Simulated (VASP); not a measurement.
# TiH (I4mm) in VASP: a series of runs, part 2 of 2

VASP 6.6.1.

## 4. Single point, LDA (atoms displaced along a vibrational mode, the cell strained)

File INCAR:

```
  PREC = Accurate
  ENCUT = 520
  EDIFF = 1E-7
  ISMEAR = 0
  SIGMA = 0.15
  LREAL = False
  LASPH = True
  NELM = 60
  ALGO = Normal
  ISIF = 2
  LWAVE = False
  LCHARG = False
  NBANDS = 14
```

File KPOINTS:

```
regular mesh
0
Gamma
  18 18 18
```

File POSCAR:

```
TiH
1.0
    0.0000000000      2.0516219871      2.0516219871
    2.0994247794      0.0000000000      2.0516219871
    2.0994247794      2.0516219871      0.0000000000
Ti H
1 1
Direct
   -0.0007636598      0.0007636598      0.0007636598
    0.5362639904      0.4637360096      0.4637360096
```

Potentials or basis: VASP PAW LDA potentials, release 64 (Ti_sv, H).

Launch:

```bash
cat potpaw_LDA.64/Ti_sv/POTCAR potpaw_LDA.64/H/POTCAR > POTCAR
mpirun -np 1 vasp_std > vasp.out
```

OUTCAR:

```text
PREC = Accurate
   ENCUT = 520
   EDIFF = 1E-7
   ISMEAR = 0
   LREAL = False
   LASPH = True
   NELM = 60
   ISIF = 2

 ion  position               nearest neighbor table
   1  0.999  0.001  0.001-
   2  0.536  0.464  0.464-

  LATTYP: Found a body centered tetragonal cell.
 ALAT       =     2.9014316390
 C/A-ratio  =     1.4471647384

  Lattice vectors:

 A1 = (   2.0994247794,   0.0000000000,   2.0516219871)
 A2 = (   2.0994247794,   0.0000000000,  -2.0516219871)
[... 592 lines left out ...]
 [... further k-points ...]

------------------------ aborting loop because EDIFF is reached ----------------------------------------

  FORCE on cell =-STRESS in cart. coord.  units (eV):
  Direction    XX          YY          ZZ          XY          YZ          ZX
  --------------------------------------------------------------------------------------
  -------------------------------------------------------------------------------------
  Total        0.1564800     -0.5050983     -0.5050983      0.0000000      0.0000000      0.0000000
  in kB       14.1854910    -45.7890370    -45.7890370      0.0000000      0.0000000      0.0000000
  external PRESSURE =     -25.7975276 kB  Pullay stress =       0.0000000 kB

 VOLUME and BASIS-vectors are now :
 -----------------------------------------------------------------------------
  energy-cutoff  :      520.00
  volume of cell :       17.67
      direct lattice vectors                 reciprocal lattice vectors
     0.000000000  2.051621987  2.051621987    -0.238160474  0.243709613  0.243709613
     2.099424779  0.000000000  2.051621987     0.238160474 -0.243709613  0.243709613
     2.099424779  2.051621987  0.000000000     0.238160474  0.243709613 -0.243709613

 POSITION                                       TOTAL-FORCE (eV/Angst)
 -----------------------------------------------------------------------------------
      0.00321      2.05162      2.05162        -0.403675      0.000000      0.000000
      1.94716      2.05162      2.05162         0.403675      0.000000      0.000000
 -----------------------------------------------------------------------------------
    total drift:                                0.000069     -0.000000     -0.000000

  FREE ENERGIE OF THE ION-ELECTRON SYSTEM (eV)
  ---------------------------------------------------
  free  energy   TOTEN  =       -12.8714983350 eV

  energy  without entropy=      -12.8496652416  energy(sigma->0) =      -12.86058179
```

OSZICAR:

```text
N       E                     dE             d eps       ncg     rms          rms(c)
DAV:   1     0.926962837730E+02    0.92696E+02   -0.64023E+03 13470   0.106E+03
DAV:   2    -0.994382369607E+01   -0.10264E+03   -0.98771E+02 14124   0.293E+02
DAV:   3    -0.143248647964E+02   -0.43810E+01   -0.43269E+01 17346   0.610E+01
DAV:   4    -0.144215954170E+02   -0.96731E-01   -0.96598E-01 15240   0.817E+00
DAV:   5    -0.144237247924E+02   -0.21294E-02   -0.21293E-02 15848   0.110E+00    0.110E+01
DAV:   6    -0.129126157483E+02    0.15111E+01   -0.19051E+00 15222   0.231E+01    0.253E+00
DAV:   7    -0.128722526918E+02    0.40363E-01   -0.15542E-01 15978   0.321E+00    0.133E+00
DAV:   8    -0.128708700957E+02    0.13826E-02   -0.39349E-02 14268   0.243E+00    0.343E-01
DAV:   9    -0.128714767157E+02   -0.60662E-03   -0.34095E-03 16706   0.618E-01    0.121E-01
DAV:  10    -0.128715018314E+02   -0.25116E-04   -0.21700E-04 14184   0.195E-01    0.565E-02
DAV:  11    -0.128714992865E+02    0.25449E-05   -0.55864E-05 14334   0.774E-02    0.110E-02
DAV:  12    -0.128714983269E+02    0.95956E-06   -0.24975E-06 16576   0.204E-02    0.454E-03
DAV:  13    -0.128714983350E+02   -0.80606E-08   -0.25245E-07 14268   0.625E-03
   1 F= -.12871498E+02 E0= -.12860582E+02  d E =-.218331E-01
```

It took 2 min on 1 thread of Intel Xeon 8259CL, shared host; peak memory 0.23 GiB.

What came out:

| Property | Result |
| --- | --- |
| Free energy | -12.8715 eV |
| Pressure | -2.6 GPa |
| Largest force | 0.404 eV/Å |
| Band gap on the k mesh | zero (an odd number of electrons rules out a gap without spin polarisation) |

Forces on the atoms (eV/Å):
```
Ti  -0.404  0.000  0.000
H    0.404  0.000  0.000
```

Stress tensor (GPa, compression positive):
```
 1.42  0.00  0.00
 0.00 -4.58  0.00
 0.00  0.00 -4.58
```

Levels at points of the mesh, in eV from the Fermi level:
```tsv
k point	band 5	band 6	band 7	band 8	band 9	band 10
(0.00, 0.00, 0.00)	-9.52	0.55	0.74	0.74	2.07	2.29
(0.50, 0.00, 0.00)	-5.00	-3.11	0.16	0.34	3.35	3.43
(0.50, 0.50, 0.00)	-6.89	-1.96	1.96	3.28	3.71	3.85
(0.00, 0.50, 0.50)	-6.91	-1.91	1.45	3.29	3.77	3.77
```

Caveat: the cell differs from its parent crystal (atoms displaced along a vibrational mode, the cell strained); the stress differs along the axes, from -5 to 1 GPa; an odd number of electrons without spin polarisation forces a metal; a magnetic or distorted state may lie lower.

## 5. The runs side by side

| cell | gap on the mesh (eV) | pressure (GPa) | largest force (eV/Å) |
| --- | --- | --- | --- |
| a = 2.901, b = 3.005, c = 3.005 Å, angles 57.7, 61.1, 61.1°, 2 atoms, atomic positions A | none | -8.8 | 0.15 |
| a = 2.901, b = 2.935, c = 2.935 Å, angles 59.2, 60.4, 60.4°, 2 atoms, atomic positions B | none | -2.1 | 0.55 |
| a = 2.901, b = 2.935, c = 2.935 Å, angles 59.2, 60.4, 60.4°, 2 atoms, atomic positions A | none | -2.6 | 0.40 |

Alike in all rows: task single point; level LDA; potentials or basis VASP PAW LDA potentials, release 64 (Ti_sv, H); no spin polarisation; k mesh 18 × 18 × 18; cutoff (eV) 520; smearing gaussian 0.15 eV.

Caveats: an odd number of electrons without spin polarisation forces a metal; a magnetic or distorted state may lie lower; the cell stands under tension (at least some runs); the stress differs along the axes, from -5 to 4 GPa (at least some runs); the stress differs along the axes, from -5 to 1 GPa (at least some runs).

Absolute energies hang on the potentials; compare differences alone.
